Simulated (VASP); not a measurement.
# NbAl4F3 in VASP: a series of runs, part 2 of 2

VASP 6.6.1.

### Step 3. Single point, PBE

Contents of INCAR:

```
PREC     = Accurate       # precision mode
ENCUT    = 520            # plane-wave cutoff, eV
EDIFF    = 1E-7           # SCF threshold, eV
ISMEAR   = 0              # smearing method
SIGMA    = 0.1            # smearing width, eV
LREAL    = False          # projectors in reciprocal space
LASPH    = True           # aspherical terms in the spheres
NELM     = 60             # most SCF steps
ALGO     = Normal         # electronic algorithm
ISIF     = 2              # what is computed and relaxed
LWAVE    = False          # write WAVECAR
LCHARG   = False          # write CHGCAR
GGA      = PE             # functional
NBANDS   = 33             # bands
```

Contents of KPOINTS:

```
Automatic mesh
0
Gamma
  8 8 6
```

Contents of POSCAR:

```
NbAl4F3
1.0
    2.8409210483     -4.0859301601     -0.0084153150
    2.8409210483      4.0859301601     -0.0084153150
   -0.9016540152      0.0000000000      5.8047225840
Al Nb F
4 1 3
Direct
    0.8506070577      0.3511762784      0.3243113381
    0.3511762784      0.8506070577      0.3243113381
    0.3204379584      0.3204379584      0.1042843400
    0.9009918916      0.9009918916      0.6358751110
    0.8264337989      0.8264337989      0.1750478943
    0.2159244175      0.2159244175      0.7897498840
    0.6584128972      0.9547720402      0.8285537521
    0.9547720402      0.6584128972      0.8285537521
```

Potentials or basis: VASP PAW PBE potentials, release 64 (Al, Nb_sv, F).

The run is started by

```sh
cat potpaw_PBE.64/Al/POTCAR potpaw_PBE.64/Nb_sv/POTCAR potpaw_PBE.64/F/POTCAR > POTCAR
mpirun -np 1 vasp_std > vasp.out
```

OUTCAR:

```text
PREC = Accurate
   ENCUT = 520
   EDIFF = 1E-7
   ISMEAR = 0
   LREAL = False
   LASPH = True
   NELM = 60
   ISIF = 2
   GGA = PE

 ion  position               nearest neighbor table
   1  0.851  0.351  0.324-   5 2.63   5 2.64   3 2.78   3 2.81   2 2.84   2 2.84   4 3.07   4 3.08

   2  0.351  0.851  0.324-   5 2.63   5 2.64   3 2.78   3 2.81   1 2.84   1 2.84   4 3.07   4 3.08

[... 1088 lines left out ...]
  Total       -0.1146747     -0.0545618     -0.0566877      0.0000000      0.0000000     -0.0210827
  in kB       -1.3640062     -0.6489899     -0.6742756      0.0000000      0.0000000     -0.2507692
  external PRESSURE =      -0.8957572 kB  Pullay stress =       0.0000000 kB

 VOLUME and BASIS-vectors are now :
 -----------------------------------------------------------------------------
  energy-cutoff  :      520.00
  volume of cell :      134.70
      direct lattice vectors                 reciprocal lattice vectors
     2.840921048 -4.085930160 -0.008415315     0.176080277 -0.122371157  0.027350745
     2.840921048  4.085930160 -0.008415315     0.176080277  0.122371157  0.027350745
    -0.901654015  0.000000000  5.804722584     0.000510540  0.000000000  0.172352824

 POSITION                                       TOTAL-FORCE (eV/Angst)
 -----------------------------------------------------------------------------------
      3.12175     -2.04064      1.87242         0.001930      0.000606     -0.004229
      3.12175      2.04064      1.87242         0.001930     -0.000606     -0.004229
      1.72665      0.00000      0.59995         0.011183      0.000000      0.020344
      4.54595      0.00000      3.67591         0.034139      0.000000     -0.097053
      4.53783      0.00000      1.00220        -0.009873      0.000000      0.019760
      0.51477      0.00000      4.58064        -0.000051      0.000000     -0.005729
      3.83586      1.21090      4.79595        -0.019629      0.030180      0.035568
      3.83586     -1.21090      4.79595        -0.019629     -0.030180      0.035568
 -----------------------------------------------------------------------------------
    total drift:                               -0.000698     -0.000000     -0.001068

  FREE ENERGIE OF THE ION-ELECTRON SYSTEM (eV)
  ---------------------------------------------------
  free  energy   TOTEN  =       -41.9594700660 eV

  energy  without entropy=      -41.9500874614  energy(sigma->0) =      -41.95477876
```

stdout:

```text
POSCAR found type information on POSCAR AlNbF
 POSCAR found :  3 types and       8 ions
 scaLAPACK will be used
 LDA part: xc-table for (Slater+PW92), standard interpolation
 POSCAR, INCAR and KPOINTS ok, starting setup
 FFT: planning ... GRIDC
 FFT: planning ... GRID_SOFT
 FFT: planning ... GRID
 WAVECAR not read
 entering main loop
```

Wall time 9.5 min (1 thread of Intel Xeon Platinum 8488C (Sapphire Rapids), shared host); peak memory 0.56 GiB.

Results:

```
Free energy            : -41.9595 eV
Pressure               : -0.1 GPa
Largest force          : 0.103 eV/Å
Band gap on the k mesh : zero (bands 23 and 24 overlap by 0.60 eV)
```

Forces on the atoms (eV/Å):
```
Al   0.002  0.001 -0.004
Al   0.002 -0.001 -0.004
Al   0.011  0.000  0.020
Al   0.034  0.000 -0.097
Nb  -0.010  0.000  0.020
F    0.000  0.000 -0.006
F   -0.020  0.030  0.036
F   -0.020 -0.030  0.036
```

Levels at points of the mesh, in eV from the Fermi level:
```csv
k point,band 20,band 21,band 22,band 23,band 24,band 25,band 26,band 27
"(0.00, 0.00, 0.00)",-2.25,-1.42,-1.12,-0.56,0.34,1.28,2.05,2.66
"(0.50, 0.00, 0.00)",-2.27,-1.96,-0.82,-0.57,1.36,1.47,1.93,2.26
"(0.50, 0.50, 0.00)",-3.05,-1.02,-0.79,-0.43,-0.29,1.42,1.70,2.90
"(0.00, 0.00, 0.50)",-2.35,-1.48,-1.02,-0.84,0.48,0.91,2.21,2.42
"(0.50, 0.00, 0.50)",-2.40,-2.00,-0.96,-0.69,1.09,1.43,2.11,2.24
"(0.50, 0.50, 0.50)",-3.04,-1.45,-1.20,-0.73,-0.01,1.10,2.34,2.69
```
